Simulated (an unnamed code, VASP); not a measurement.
**Cu: VASP beside the unnamed code**

```
Cu
1.0
    -1.44279    1.44279    1.37608
     1.44279   -1.44279    1.37608
     1.44279    1.44279   -1.37608
Cu
1
Direct
  0.00000 0.00000 0.00000
```

Alike in both runs: task single point; functional r2SCAN; k mesh 20 × 20 × 20; occupations fermi-dirac, width 0.5 eV; no spin polarisation.

|  | VASP | unnamed code |
| --- | --- | --- |
| version | VASP 6.6.1 | unnamed code |
| potentials or method | VASP PAW PBE potentials, release 64 (Cu) | scalar-relativistic, plane waves, PAW |
| plane-wave cutoff (eV) | 520 | 500 |
| valence electrons in the cell | 11 | 19 |

|  | VASP | unnamed code | unnamed code less VASP |
| --- | --- | --- | --- |
| gap on the k mesh at the Fermi level (eV) | none | none | - |
| pressure (GPa) | 2.9 | 2.3 | -0.61 |
| traceless stress, the component that is largest in VASP (GPa) | 0.06 | 0.11 | +0.052 |

VASP's potentials were made for PBE, not for r2SCAN. A gap of «none» marks a metal or a gap that the smearing closes. VASP's potentials hold 11 valence electrons a cell and the unnamed code's 19, so a difference there can come from the potentials and not from the codes.

Run times:

- unnamed code: 4.1 s of wall time on 1 thread of an AMD EPYC 9R45 (Zen 5), started by `dft run input.yaml --threads 1 --pin off --max-ram 2560MiB --backend cpu --events-out ev --progress --plain --runs-dir out`.

Each run was timed once on a host shared with other jobs, which can slow it. A time includes anything else that the run computed. The unnamed code was a development build. These times show the scale of the cost.
